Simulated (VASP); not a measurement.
# ZnBi3 (Fm-3m) in VASP: single point with PBE

Aim: the single point of ZnBi3 with PBE.

Program: VASP 6.6.1. These are calculated values, not measurements. Logs are shortened: lines on timing, memory, paths and dates and some standing lists are left out, and cuts for length are marked.

### Step 1. The cell of the first run

It takes space group Fm-3m (No. 225, cubic). Conventional cell: a = 7.761 Å, b = 7.761 Å, c = 7.761 Å, α = 90.00°, β = 90.00°, γ = 90.00°. Within 4.4 Å of Zn (site symmetry m-3m) lie 14 Bi at 3.36 to 3.88 Å. Within 4.4 Å of Bi (site symmetry m-3m) lie 8 Bi at 3.36 Å and 6 Zn at 3.88 Å. Bi (site symmetry -43m) has 4 Zn at 3.36 Å and 10 Bi at 3.36 to 3.88 Å within 4.4 Å.

### Step 2. Single point, PBE

INCAR reads:

```
PREC     = Accurate       # precision mode
ENCUT    = 500            # plane-wave cutoff, eV
EDIFF    = 1E-6           # SCF threshold, eV
ISMEAR   = 0              # smearing method
SIGMA    = 0.1            # smearing width, eV
LREAL    = F              # projectors in reciprocal space
LASPH    = T              # aspherical terms in the spheres
NELM     = 120            # most SCF steps
ALGO     = Normal         # electronic algorithm
ISIF     = 2              # what is computed and relaxed
LWAVE    = F              # write WAVECAR
LCHARG   = F              # write CHGCAR
GGA      = PE             # functional
NBANDS   = 36             # bands
GGA_COMPAT= F
```

KPOINTS reads:

```
Automatic mesh
0
Gamma
  5 5 5
```

POSCAR reads:

```
ZnBi3
1.0
    0.0000000000      3.8805290109      3.8805290109
    3.8805290109      0.0000000000      3.8805290109
    3.8805290109      3.8805290109      0.0000000000
Zn Bi
1 3
Direct
    0.0000000000      0.0000000000      0.0000000000
    0.5000000000      0.5000000000      0.5000000000
    0.2500000000      0.2500000000      0.2500000000
    0.7500000000      0.7500000000      0.7500000000
```

Potentials or basis: VASP PAW PBE potentials, release 64 (Zn, Bi_d).

Command:

```sh
$ cat potpaw_PBE.64/Zn/POTCAR potpaw_PBE.64/Bi_d/POTCAR > POTCAR
$ mpirun -np 1 vasp_std > vasp.out
```

OUTCAR:

```text
PREC = Accurate
   ENCUT = 500
   EDIFF = 1E-6
   ISMEAR = 0
   LREAL = F
   LASPH = T
   NELM = 120
   ISIF = 2
   GGA = PE

 ion  position               nearest neighbor table
   1  0.000  0.000  0.000-   4 3.36   4 3.36   4 3.36   3 3.36   4 3.36   3 3.36   3 3.36   3 3.36

   2  0.500  0.500  0.500-   3 3.36   3 3.36   3 3.36   3 3.36   4 3.36   4 3.36   4 3.36   4 3.36

   3  0.250  0.250  0.250-   1 3.36   1 3.36   1 3.36   1 3.36   2 3.36   2 3.36   2 3.36   2 3.36
                             4 3.88   4 3.88   4 3.88   4 3.88   4 3.88   4 3.88
   4  0.750  0.750  0.750-   2 3.36   2 3.36   2 3.36   1 3.36   2 3.36   1 3.36   1 3.36   1 3.36
                             3 3.88   3 3.88   3 3.88   3 3.88   3 3.88   3 3.88

  LATTYP: Found a face centered cubic cell.
 ALAT       =     7.7610580218

  Lattice vectors:

 A1 = (   0.0000000000,   3.8805290109,   3.8805290109)
 A2 = (   3.8805290109,   0.0000000000,   3.8805290109)
 A3 = (   3.8805290109,   3.8805290109,   0.0000000000)

Analysis of symmetry for initial positions (statically):
=====================================================================
 Subroutine PRICEL returns:
 Original cell was already a primitive cell.

 Routine SETGRP: Setting up the symmetry group for a
 face centered cubic supercell.

 Subroutine GETGRP returns: Found 48 space group operations
 (whereof 48 operations were pure point group operations)
 out of a pool of 48 trial point group operations.

The static configuration has the point symmetry O_h .

Analysis of symmetry for dynamics (positions and initial velocities):
=====================================================================
 Subroutine PRICEL returns:
 Original cell was already a primitive cell.

 Routine SETGRP: Setting up the symmetry group for a
 face centered cubic supercell.

 Subroutine GETGRP returns: Found 48 space group operations
 (whereof 48 operations were pure point group operations)
 out of a pool of 48 trial point group operations.

The dynamic configuration has the point symmetry O_h .

 Subroutine INISYM returns: Found 48 space group operations
 (whereof 48 operations are pure point group operations),
 and found     1 'primitive' translations

----------------------------------------------------------------------------------------

                                     Primitive cell

  volume of cell :     116.8699

  direct lattice vectors                    reciprocal lattice vectors
     0.000000000  3.880529011  3.880529011    -0.128848412  0.128848412  0.128848412
     3.880529011  0.000000000  3.880529011     0.128848412 -0.128848412  0.128848412
     3.880529011  3.880529011  0.000000000     0.128848412  0.128848412 -0.128848412

  length of vectors
     5.487896756  5.487896756  5.487896756     0.223171996  0.223171996  0.223171996

  position of ions in fractional coordinates (direct lattice)
     0.000000000  0.000000000  0.000000000
     0.500000000  0.500000000  0.500000000
     0.250000000  0.250000000  0.250000000
     0.750000000  0.750000000  0.750000000

  ion indices of the primitive-cell ions
   primitive index   ion index
                 1           1
                 2           2
                 3           3
                 4           4

----------------------------------------------------------------------------------------

 KPOINTS: Automatic mesh

Automatic generation of k-mesh.
 Grid dimensions read from file:
 generate k-points for:    5    5    5

 Generating k-lattice:

  Cartesian coordinates                     Fractional coordinates (reciprocal lattice)
    -0.025769682  0.025769682  0.025769682     0.200000000  0.000000000  0.000000000
     0.025769682 -0.025769682  0.025769682     0.000000000  0.200000000  0.000000000
     0.025769682  0.025769682 -0.025769682     0.000000000  0.000000000  0.200000000

  Length of vectors
     0.044634399  0.044634399  0.044634399

  Shift w.r.t. Gamma in fractional coordinates (k-lattice)
     0.000000000  0.000000000  0.000000000

 Subroutine IBZKPT returns following result:
 ===========================================

 Found     10 irreducible k-points:

 Following reciprocal coordinates:
            Coordinates               Weight
  0.000000  0.000000  0.000000      1.000000
  0.200000  0.000000  0.000000      8.000000
  0.400000  0.000000  0.000000      8.000000
  0.200000  0.200000  0.000000      6.000000
  0.400000  0.200000  0.000000     24.000000
 -0.400000  0.200000  0.000000     24.000000
 -0.200000  0.200000  0.000000     12.000000
  0.400000  0.400000  0.000000      6.000000
 -0.400000  0.400000  0.000000     12.000000
 -0.400000  0.400000  0.200000     24.000000
   k-points           NKPTS =     10   k-points in BZ     NKDIM =     10   number of bands    NBANDS=     36
   number of dos      NEDOS =    301   number of ions     NIONS =      4
   total plane-waves  NPLWV =  64000
   dimension x,y,z NGX =    40 NGY =   40 NGZ =   40
   dimension x,y,z NGXF=    80 NGYF=   80 NGZF=   80
   ions per type =               1   3
   NGX,Y,Z   is equivalent  to a cutoff of  12.12, 12.12, 12.12 a.u.
   NGXF,Y,Z  is equivalent  to a cutoff of  24.23, 24.23, 24.23 a.u.
 SYSTEM =  unknown system
   PREC   = accura    normal or accurate (medium, high low for compatibility)
   ISTART =      0    job   : 0-new  1-cont  2-samecut
   ICHARG =      2    charge: 1-file 2-atom 10-const
   ISPIN  =      1    spin polarized calculation?
   LNONCOLLINEAR =      F non collinear calculations
   LSORBIT =      F    spin-orbit coupling
   LASPH  =      T    aspherical Exc in radial PAW
   ENCUT  =  500.0 eV  36.75 Ry    6.06 a.u.  10.01 10.01 10.01*2*pi/ulx,y,z
   NELM   =    120;   NELMIN=  2; NELMDL= -5     # of ELM steps
   EDIFF  = 0.1E-05   stopping-criterion for ELM
   LREAL  =      F    real-space projection
   EDIFFG = 0.1E-04   stopping-criterion for IOM
   NSW    =      0    number of steps for IOM
   IBRION =     -1    ionic relax: 0-MD 1-quasi-New 2-CG
   NFREE  =      0    steps in history (QN), initial steepest desc. (CG)
   ISIF   =      2    stress and relaxation
   ISYM   =      2    0-nonsym 1-usesym 2-fastsym
   POTIM  = 0.5000    time-step for ionic-motion
   TEBEG  =    0.0;   TEEND  =   0.0 temperature during run
   PSTRESS=    0.0 pullay stress
   NELECT =      57.0000    total number of electrons
   NUPDOWN=      -1.0000    fix difference up-down
   EMIN   =  10.00;   EMAX   =-10.00  energy-range for DOS
   EFERMI =   0.00;   METHOD = LEGACY
   ISMEAR =     0;   SIGMA  =   0.10  broadening in eV -4-tet -1-fermi 0-gaus
   EFERMI_NEDOS =   21; number of points for ismear=-14 and -15
   IALGO  =     38    algorithm
   IMIX   =      4    mixing-type and parameters
     AMIX     =   0.40;   BMIX     =  1.00
     AMIX_MAG =   1.60;   BMIX_MAG =  1.00
  volume/ion in A,a.u.               =      29.22       197.17
  Fermi-wavevector in a.u.,A,eV,Ry     =   1.288642  2.435180 22.593800  1.660597
  Thomas-Fermi vector in A             =   2.420583
   LORBIT       =      0    0 simple, 1 ext, 2 COOP (PROOUT), +10 PAW based schemes
   GGA     = PE    functional components
   LHFCALC =     F    Hartree Fock is set to
   AEXX    =    0.0000 exact exchange contribution
   IVDW    =     0    specifies the selected vdW correction
   LEPSILON=     F    determine dielectric tensor
   LRPA    =     F    only Hartree local field effects (RPA)
 non-spin polarized calculation
 Gauss-broadening in eV      SIGMA  =   0.10
  energy-cutoff  :      500.00
  volume of cell :      116.87
 maximum number of plane-waves:      2992
   NGX = 21   NGY = 21   NGZ = 21

 number of electron      57.0000010 magnetization

 Free energy of the ion-electron system (eV)
  ---------------------------------------------------
  ext. energy  EPLUGINS =         0.00000000
  ---------------------------------------------------
  free energy    TOTEN  =       -11.92324644 eV

  energy without entropy =      -11.91746325  energy(sigma->0) =      -11.92035485

 E-fermi :   6.3980     XC(G=0): -10.1163

 val. band max:        6.1543792927   @ k =  -0.4000   0.4000   0.2000
 cond. band min:       6.4935462780   @ k =  -0.2000   0.2000   0.0000
 fundamental gap:      0.3391669853
 Fermi energy:         6.3980184418

 k-point     1 :       0.0000    0.0000    0.0000
  band No.  band energies     occupation
      1     -16.5621      2.00000
      2     -16.5621      2.00000
      3     -16.5621      2.00000
      4     -16.5548      2.00000
      5     -16.5548      2.00000
      6     -16.4864      2.00000
[... 28 lines left out ...]
     35      10.6950      0.00000
     36      13.6313      0.00000

 k-point     2 :       0.2000    0.0000    0.0000
  band No.  band energies     occupation
      1     -16.5702      2.00000
      2     -16.5702      2.00000
      3     -16.5644      2.00000
      4     -16.5436      2.00000
      5     -16.5436      2.00000
      6     -16.4807      2.00000
[... 28 lines left out ...]
     35      11.6970      0.00000
     36      11.6970      0.00000

 k-point     3 :       0.4000    0.0000    0.0000
  band No.  band energies     occupation
      1     -16.5819      2.00000
      2     -16.5819      2.00000
      3     -16.5573      2.00000
      4     -16.5187      2.00000
      5     -16.5187      2.00000
      6     -16.4722      2.00000
[... 28 lines left out ...]
     35      10.9315      0.00000
     36      11.9810      0.00000
[... 196 lines left out ...]
 k-point     9 :      -0.4000    0.4000    0.0000
  band No.  band energies     occupation
      1     -16.5896      2.00000
      2     -16.5832      2.00000
      3     -16.5489      2.00000
      4     -16.5238      2.00000
      5     -16.4955      2.00000
      6     -16.4917      2.00000
[... 28 lines left out ...]
     35      11.4720      0.00000
     36      11.8474      0.00000

 k-point    10 :      -0.4000    0.4000    0.2000
  band No.  band energies     occupation
      1     -16.5870      2.00000
      2     -16.5773      2.00000
      3     -16.5588      2.00000
      4     -16.5199      2.00000
      5     -16.5084      2.00000
      6     -16.4824      2.00000
[... 28 lines left out ...]
     35      11.5903      0.00000
     36      11.7534      0.00000

------------------------ aborting loop because EDIFF is reached ----------------------------------------

  FORCE on cell =-STRESS in cart. coord.  units (eV):
  Direction    XX          YY          ZZ          XY          YZ          ZX
  --------------------------------------------------------------------------------------
  -------------------------------------------------------------------------------------
  Total       -0.0223014     -0.0223014     -0.0223014      0.0000000      0.0000000      0.0000000
  in kB       -0.3057315     -0.3057315     -0.3057315      0.0000000      0.0000000      0.0000000
  external PRESSURE =      -0.3057315 kB  Pullay stress =       0.0000000 kB

 VOLUME and BASIS-vectors are now :
 -----------------------------------------------------------------------------
  energy-cutoff  :      500.00
  volume of cell :      116.87
      direct lattice vectors                 reciprocal lattice vectors
     0.000000000  3.880529011  3.880529011    -0.128848412  0.128848412  0.128848412
     3.880529011  0.000000000  3.880529011     0.128848412 -0.128848412  0.128848412
     3.880529011  3.880529011  0.000000000     0.128848412  0.128848412 -0.128848412

 POSITION                                       TOTAL-FORCE (eV/Angst)
 -----------------------------------------------------------------------------------
      0.00000      0.00000      0.00000        -0.000000      0.000000     -0.000000
      3.88053      3.88053      3.88053        -0.000000      0.000000     -0.000000
      1.94026      1.94026      1.94026         0.000000      0.000000      0.000000
      5.82079      5.82079      5.82079        -0.000000     -0.000000     -0.000000
 -----------------------------------------------------------------------------------
    total drift:                               -0.000000      0.000000      0.000000

  FREE ENERGIE OF THE ION-ELECTRON SYSTEM (eV)
  ---------------------------------------------------
  free  energy   TOTEN  =       -11.9232464432 eV

  energy  without entropy=      -11.9174632476  energy(sigma->0) =      -11.92035485
```

It took 52 s on 1 thread of Intel Xeon 8481C, shared host; peak memory 0.25 GiB.

What came out:

- Free energy: -11.9232 eV
- Pressure: 0.0 GPa
- Band gap on the k mesh: zero (an odd number of electrons rules out a gap without spin polarisation)

Caveat: spin-orbit coupling is left out, which moves the levels of the heavy elements.

The gap in the log of VASP goes by the Fermi energy; the results here count the filled bands.